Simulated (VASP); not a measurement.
# TiC (Cmmm) in VASP: relaxation of cell and atoms with PBE

Aim: the relaxation of cell and atoms of TiC with PBE.

Program: VASP 6.6.1. These are calculated values, not measurements. Logs are shortened: lines on timing, memory, paths and dates and some standing lists are left out, and cuts for length are marked.

## Step 1: The cell of the first run

The structure is orthorhombic, space group Cmmm (No. 65). Conventional cell: a = 3.122 Å, b = 4.751 Å, c = 2.896 Å, α = 90.00°, β = 90.00°, γ = 90.00°. Ti (site symmetry mmm) has 8 C at 2.13 to 2.78 Å and 6 Ti at 2.84 to 2.90 Å within 2.9 Å. C (site symmetry mmm) has 8 Ti at 2.13 to 2.78 Å and 6 C at 2.84 to 2.90 Å within 2.9 Å.

The cell was generated, and may not be a known phase.

## Step 2: Relaxation of cell and atoms, PBE

Contents of INCAR:

```
ALGO = Normal
EDIFF = 1E-6
EDIFFG = -0.01
ENCUT = 600
GGA = PE
IBRION = 2
ISIF = 3
ISMEAR = 0
LASPH = True
LCHARG = False
LREAL = False
LWAVE = False
NELM = 80
NSW = 100
PREC = Accurate
SIGMA = 0.1
```

Contents of KPOINTS:

```
k-points
0
Gamma
  22 22 20
```

Contents of POSCAR:

```
TiC
1.0
    1.5611834964     -2.3756491922      0.0000000000
    1.5611834964      2.3756491922      0.0000000000
    0.0000000000      0.0000000000      2.8959738432
Ti C
1 1
Direct
    0.5000000000      0.5000000000      0.0000000000
    0.0000000000      0.0000000000      0.5000000000
```

Potentials or basis: VASP PAW PBE potentials, release 64 (Ti_sv, C).

Launch:

```bash
> cat potpaw_PBE.64/Ti_sv/POTCAR potpaw_PBE.64/C/POTCAR > POTCAR
> mpirun -np 1 vasp_std > vasp.out
```

OUTCAR:

```text
EDIFF = 1E-6
   EDIFFG = -0.01
   ENCUT = 600
   GGA = PE
   IBRION = 2
   ISIF = 3
   ISMEAR = 0
   LASPH = True
   LREAL = False
   NELM = 80
   NSW = 100
   PREC = Accurate

 ion  position               nearest neighbor table
   1  0.500  0.500  0.000-   2 2.13   2 2.13   2 2.13   2 2.13
   2  0.000  0.000  0.500-   1 2.13   1 2.13   1 2.13   1 2.13

  LATTYP: Found a base centered orthorhombic cell.
 ALAT       =     3.1223669928
 B/A-ratio  =     1.5216976081
 C/A-ratio  =     0.9274931005

  Lattice vectors:

 A1 = (   1.5611834964,  -2.3756491922,   0.0000000000)
 A2 = (   1.5611834964,   2.3756491922,   0.0000000000)
 A3 = (   0.0000000000,   0.0000000000,   2.8959738432)

Analysis of symmetry for initial positions (statically):
=====================================================================
 Subroutine PRICEL returns:
 Original cell was already a primitive cell.

 Routine SETGRP: Setting up the symmetry group for a
 base centered orthorhombic supercell.

 Subroutine GETGRP returns: Found  8 space group operations
 (whereof  8 operations were pure point group operations)
 out of a pool of  8 trial point group operations.

The static configuration has the point symmetry D_2h.

Analysis of symmetry for dynamics (positions and initial velocities):
=====================================================================
 Subroutine PRICEL returns:
 Original cell was already a primitive cell.

 Routine SETGRP: Setting up the symmetry group for a
 base centered orthorhombic supercell.

 Subroutine GETGRP returns: Found  8 space group operations
 (whereof  8 operations were pure point group operations)
 out of a pool of  8 trial point group operations.

The dynamic configuration has the point symmetry D_2h.

 Subroutine INISYM returns: Found  8 space group operations
 (whereof  8 operations are pure point group operations),
 and found     1 'primitive' translations

----------------------------------------------------------------------------------------

                                     Primitive cell

  volume of cell :      21.4813

  direct lattice vectors                    reciprocal lattice vectors
     1.561183496 -2.375649192  0.000000000     0.320269847 -0.210468785  0.000000000
     1.561183496  2.375649192  0.000000000     0.320269847  0.210468785  0.000000000
     0.000000000  0.000000000  2.895973843     0.000000000  0.000000000  0.345306986

  length of vectors
     2.842710501  2.842710501  2.895973843     0.383236069  0.383236069  0.345306986

  position of ions in fractional coordinates (direct lattice)
     0.500000000  0.500000000  0.000000000
     0.000000000  0.000000000  0.500000000

  ion indices of the primitive-cell ions
   primitive index   ion index
                 1           1
                 2           2

----------------------------------------------------------------------------------------

 KPOINTS: k-points

Automatic generation of k-mesh.
 Grid dimensions read from file:
 generate k-points for:   22   22   20

 Generating k-lattice:

  Cartesian coordinates                     Fractional coordinates (reciprocal lattice)
     0.014557720 -0.009566763  0.000000000     0.045454545  0.000000000  0.000000000
     0.014557720  0.009566763  0.000000000     0.000000000  0.045454545  0.000000000
     0.000000000  0.000000000  0.017265349     0.000000000  0.000000000  0.050000000

  Length of vectors
     0.017419821  0.017419821  0.017265349

  Shift w.r.t. Gamma in fractional coordinates (k-lattice)
     0.000000000  0.000000000  0.000000000

 Subroutine IBZKPT returns following result:
 ===========================================

 Found   1463 irreducible k-points:

 Following reciprocal coordinates:
            Coordinates               Weight
  0.000000  0.000000  0.000000      1.000000
  0.045455 -0.000000  0.000000      4.000000
  0.090909 -0.000000  0.000000      4.000000
  0.136364 -0.000000  0.000000      4.000000
  0.181818 -0.000000  0.000000      4.000000
  0.227273 -0.000000  0.000000      4.000000
[... 16 lines left out ...]
  0.500000  0.045455  0.000000      4.000000
 -0.454545  0.045455  0.000000      4.000000
 [... further k-points ...]
   k-points           NKPTS =   1463   k-points in BZ     NKDIM =   1463   number of bands    NBANDS=     12
   number of dos      NEDOS =    301   number of ions     NIONS =      2
   total plane-waves  NPLWV =  13824
   dimension x,y,z NGX =    24 NGY =   24 NGZ =   24
   dimension x,y,z NGXF=    48 NGYF=   48 NGZF=   48
   ions per type =               1   1
   NGX,Y,Z   is equivalent  to a cutoff of  14.04, 14.04, 13.78 a.u.
   NGXF,Y,Z  is equivalent  to a cutoff of  28.07, 28.07, 27.55 a.u.
 SYSTEM =  unknown system
   PREC   = accura    normal or accurate (medium, high low for compatibility)
   ISTART =      0    job   : 0-new  1-cont  2-samecut
   ICHARG =      2    charge: 1-file 2-atom 10-const
   ISPIN  =      1    spin polarized calculation?
   LNONCOLLINEAR =      F non collinear calculations
   LSORBIT =      F    spin-orbit coupling
   LASPH  =      T    aspherical Exc in radial PAW
   ENCUT  =  600.0 eV  44.10 Ry    6.64 a.u.   5.68  5.68  5.78*2*pi/ulx,y,z
   NELM   =     80;   NELMIN=  2; NELMDL= -5     # of ELM steps
   EDIFF  = 0.1E-05   stopping-criterion for ELM
   LREAL  =      F    real-space projection
   EDIFFG = -.1E-01   stopping-criterion for IOM
   NSW    =    100    number of steps for IOM
   IBRION =      2    ionic relax: 0-MD 1-quasi-New 2-CG
   NFREE  =      1    steps in history (QN), initial steepest desc. (CG)
   ISIF   =      3    stress and relaxation
   ISYM   =      2    0-nonsym 1-usesym 2-fastsym
   POTIM  = 0.5000    time-step for ionic-motion
   TEBEG  =    0.0;   TEEND  =   0.0 temperature during run
   PSTRESS=    0.0 pullay stress
   NELECT =      16.0000    total number of electrons
   NUPDOWN=      -1.0000    fix difference up-down
   EMIN   =  10.00;   EMAX   =-10.00  energy-range for DOS
   EFERMI =   0.00;   METHOD = LEGACY
   ISMEAR =     0;   SIGMA  =   0.10  broadening in eV -4-tet -1-fermi 0-gaus
   EFERMI_NEDOS =   21; number of points for ismear=-14 and -15
   IALGO  =     38    algorithm
   IMIX   =      4    mixing-type and parameters
     AMIX     =   0.40;   BMIX     =  1.00
     AMIX_MAG =   1.60;   BMIX_MAG =  1.00
  volume/ion in A,a.u.               =      10.74        72.48
  Fermi-wavevector in a.u.,A,eV,Ry     =   1.483979  2.804314 29.962679  2.202195
  Thomas-Fermi vector in A             =   2.597573
   LORBIT       =      0    0 simple, 1 ext, 2 COOP (PROOUT), +10 PAW based schemes
   GGA     = PE    functional components
   LHFCALC =     F    Hartree Fock is set to
   AEXX    =    0.0000 exact exchange contribution
   IVDW    =     0    specifies the selected vdW correction
   LEPSILON=     F    determine dielectric tensor
   LRPA    =     F    only Hartree local field effects (RPA)
 conjugate gradient relaxation of ions
 non-spin polarized calculation
 Gauss-broadening in eV      SIGMA  =   0.10
  energy-cutoff  :      600.00
  volume of cell :       21.48
 maximum number of plane-waves:       737
   NGX = 11   NGY = 11   NGZ = 11

--------------------------------------- Ionic step        1  -------------------------------------------

 number of electron      16.0000003 magnetization

 Free energy of the ion-electron system (eV)
  ---------------------------------------------------
  ext. energy  EPLUGINS =         0.00000000
  ---------------------------------------------------
  free energy    TOTEN  =       -17.19892816 eV

  energy without entropy =      -17.19592223  energy(sigma->0) =      -17.19742519

------------------------ aborting loop because EDIFF is reached ----------------------------------------

  FORCE on cell =-STRESS in cart. coord.  units (eV):
  Direction    XX          YY          ZZ          XY          YZ          ZX
  --------------------------------------------------------------------------------------
  -------------------------------------------------------------------------------------
  Total        0.1486797     -0.2059551      0.0501205      0.0000000      0.0000000      0.0000000
  in kB       11.0892327    -15.3610950      3.7382184      0.0000000      0.0000000      0.0000000
  external PRESSURE =      -0.1778813 kB  Pullay stress =       0.0000000 kB
[... 129 lines left out ...]
  energy  without entropy=      -17.1978327843  energy(sigma->0) =      -17.19923236

--------------------------------------- Ionic step        5  -------------------------------------------

 number of electron      16.0000003 magnetization

 Free energy of the ion-electron system (eV)
  ---------------------------------------------------
  ext. energy  EPLUGINS =         0.00000000
  ---------------------------------------------------
  free energy    TOTEN  =       -17.20067861 eV

  energy without entropy =      -17.19789729  energy(sigma->0) =      -17.19928795

 E-fermi :   9.2465     XC(G=0): -12.4579

 val. band max:        9.2443101965   @ k =   0.3636   0.0909   0.4500
 cond. band min:       9.2469353274   @ k =   0.0455   0.0455   0.3500
 fundamental gap:      0.0026251309
 Fermi energy:         9.2464910281

 k-point     1 :       0.0000    0.0000    0.0000
  band No.  band energies     occupation
      1     -47.5571      2.00000
      2     -23.6468      2.00000
      3     -23.5434      2.00000
      4     -23.4943      2.00000
      5      -3.3925      2.00000
      6       7.7159      2.00000
      7       8.9682      1.99992
      8       9.8192      0.00000
      9      10.3161      0.00000
     10      10.7171      0.00000
     11      11.3483      0.00000
     12      11.7781      0.00000
[... 331 lines left out ...]
 k-point    24 :      -0.4545    0.0455    0.0000
  band No.  band energies     occupation
      1     -47.4797      2.00000
      2     -24.1339      2.00000
      3     -23.6267      2.00000
      4     -23.4694      2.00000
      5      -0.4208      2.00000
      6       3.6045      2.00000
      7       6.5574      2.00000
      8       6.9726      2.00000
      9      11.4076      0.00000
     10      11.8083      0.00000
     11      13.4620      0.00000
     12      14.0739      0.00000

 [... further k-points ...]

------------------------ aborting loop because EDIFF is reached ----------------------------------------

  FORCE on cell =-STRESS in cart. coord.  units (eV):
  Direction    XX          YY          ZZ          XY          YZ          ZX
  --------------------------------------------------------------------------------------
  -------------------------------------------------------------------------------------
  Total        0.0153867      0.0012425      0.0016378      0.0000000      0.0000000      0.0000000
  in kB        1.1574660      0.0934685      0.1232035      0.0000000      0.0000000      0.0000000
  external PRESSURE =       0.4580460 kB  Pullay stress =       0.0000000 kB
[... 17 lines left out ...]
  FREE ENERGIE OF THE ION-ELECTRON SYSTEM (eV)
  ---------------------------------------------------
  free  energy   TOTEN  =       -17.2006786126 eV

  energy  without entropy=      -17.1978972870  energy(sigma->0) =      -17.19928795

 reached required accuracy - stopping structural energy minimisation
```

Run time: 7.4 min. Hardware: 1 thread of Intel Xeon 6975P-C (Granite Rapids), shared host; peak memory 0.62 GiB.

What came out:

```yaml
Free_energy: -17.2007 eV
Relaxed_volume: 10.65 Å³/atom
Relaxed_cell: a = 2.822 Å, b = 2.822 Å, c = 2.893 Å, α = 90.00°, β = 90.00°, γ = 112.42°
Space_group_after_relaxing_to_0.1_Å: Cmmm (No. 65)
Energy_gained_by_relaxing: 0.9 meV/atom
Ionic_steps: 5
Pressure_after_relaxing: 0.0 GPa
Band_gap_on_the_k_mesh: zero (bands 8 and 9 overlap by 1.21 eV)
```

Stress tensor (GPa, compression positive):
```
0.12 0.00 0.00
0.00 0.01 0.00
0.00 0.00 0.01
```

The path:
```csv
step,energy change (eV),largest force (eV/Å),pressure (GPa),volume (Å³)
1,0.0000,0.0000,-0.02,21.48
2,-0.0010,0.0000,-0.82,21.48
3,-0.0011,0.0000,-1.08,21.48
4,-0.0017,0.0000,-0.28,21.35
5,-0.0018,0.0000,0.05,21.30
```

Final structure:
```
CELL_PARAMETERS angstrom
1.56940 -2.34521 0.00000
1.56940 2.34521 0.00000
0.00000 0.00000 2.89336
ATOMIC_POSITIONS crystal
Ti 0.50000 0.50000 0.00000
C 0.00000 0.00000 0.50000
```

Levels at points of the mesh, in eV from the Fermi level:
```
           k point  band 4  band 5  band 6  band 7  band 8  band 9  band 10  band 11  band 12
(0.00, 0.00, 0.00)  -32.74  -12.64   -1.53   -0.28    0.57    1.07     1.47     2.10     2.53
(0.50, 0.00, 0.00)  -32.71   -9.41   -5.97   -2.78   -2.40    2.37     2.58     4.49     4.90
(0.50, 0.50, 0.00)  -32.69   -9.93   -4.57   -0.80   -0.59    1.09     1.75     1.89     3.59
(0.00, 0.00, 0.50)  -32.68  -10.12   -6.14   -2.42    0.25    0.96     2.03     2.97     4.01
(0.50, 0.00, 0.50)  -32.83  -10.00   -3.02   -2.58   -1.37    0.84     1.80     3.01     3.85
(0.50, 0.50, 0.50)  -32.90   -7.30   -5.55   -5.09   -3.96    3.70     3.82     4.50     5.20
```
